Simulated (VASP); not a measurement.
Set up this calculation in VASP 6.6.1, as the native input.

| Quantity | Value |
| --- | --- |
| Task | single point |
| Functional | r2SCAN |
| Potentials or basis | VASP PAW PBE potentials, release 64 (O, Mg, S) |
| Cutoff | 660 eV |
| k mesh | 4 × 4 × 2 |
| Occupations | gaussian, width 0.01 eV |
| Spin | no spin polarisation |
| Dipole correction | no |
| Further INCAR settings | ALGO = Normal; EDIFF = 1e-06; NBANDS = 16 |

Crystal: Mg2SO.

```
CELL_PARAMETERS angstrom
3.67487 0.00000 0.00000
0.00000 3.67487 0.00000
0.00000 0.00000 4.88397
ATOMIC_POSITIONS crystal
O 0.00000 0.00000 0.00000
Mg 0.00000 0.50000 0.81132
Mg 0.50000 0.00000 0.18868
S 0.50000 0.50000 0.50000
```

One way to write it, as run:

POSCAR

```
Mg2SO
1.0
    3.6748652521      0.0000000000      0.0000000000
    0.0000000000      3.6748652521      0.0000000000
    0.0000000000      0.0000000000      4.8839684028
O Mg S
1 2 1
Direct
    0.0000000000      0.0000000000      0.0000000000
    0.0000000000      0.5000000000      0.8113170196
    0.5000000000      0.0000000000      0.1886829804
    0.5000000000      0.5000000000      0.5000000000
```

INCAR.step1

```
SYSTEM = Mg2SO
PREC     = Accurate       ! precision mode
ENCUT    = 660            ! plane-wave cutoff, eV
ISMEAR   = 0              ! smearing method
SIGMA    = 0.01           ! smearing width, eV
LREAL    = .False.        ! projectors in reciprocal space
LASPH    = .True.         ! aspherical terms in the spheres
NELM     = 120            ! most SCF steps
NBANDS   = 16             ! bands
GGA      = PE             ! functional
ALGO     = Normal         ! electronic algorithm
EDIFF    = 1E-5           ! SCF threshold, eV
LWAVE    = .True.         ! write WAVECAR
LCHARG   = .False.        ! write CHGCAR
GGA_COMPAT= .False.
```

INCAR.step2

```
SYSTEM = Mg2SO
PREC     = Accurate       ! precision mode
ENCUT    = 660            ! plane-wave cutoff, eV
EDIFF    = 1E-6           ! SCF threshold, eV
ISMEAR   = 0              ! smearing method
SIGMA    = 0.01           ! smearing width, eV
LREAL    = .False.        ! projectors in reciprocal space
LASPH    = .True.         ! aspherical terms in the spheres
NELM     = 120            ! most SCF steps
ALGO     = Normal         ! electronic algorithm
ISIF     = 2              ! what is computed and relaxed
LWAVE    = .False.        ! write WAVECAR
LCHARG   = .False.        ! write CHGCAR
METAGGA  = R2SCAN         ! meta-GGA
LMIXTAU  = .True.       
NBANDS   = 16             ! bands
ISTART   = 1            
GGA_COMPAT= .False.
```

KPOINTS

```
regular mesh
0
Gamma
  4 4 2
  0 0 0
```

Potentials or basis: VASP PAW PBE potentials, release 64 (O, Mg, S).

The run is started by

```bash
$ cat potpaw_PBE.64/O/POTCAR potpaw_PBE.64/Mg/POTCAR potpaw_PBE.64/S/POTCAR > POTCAR
$ cp INCAR.step1 INCAR
$ mpirun -np 1 vasp_std > vasp.out
$ cp INCAR.step2 INCAR
$ mpirun -np 1 vasp_std > vasp.out
```

It gave:

- Pressure: -0.4 GPa
- Largest force: 0.048 eV/Å
- Band gap on the k mesh: 2.14 eV (least direct gap 2.30 eV)

Caveat: the k points lie up to 0.64 Å⁻¹ apart; the PAW data sets were made with another functional, which shifts forces and pressure a little.

Wall time 71 s on 1 thread of Intel(R) Xeon(R) Platinum 8488C (Sapphire Rapids), with other jobs on the host, peak memory 0.21 GiB.
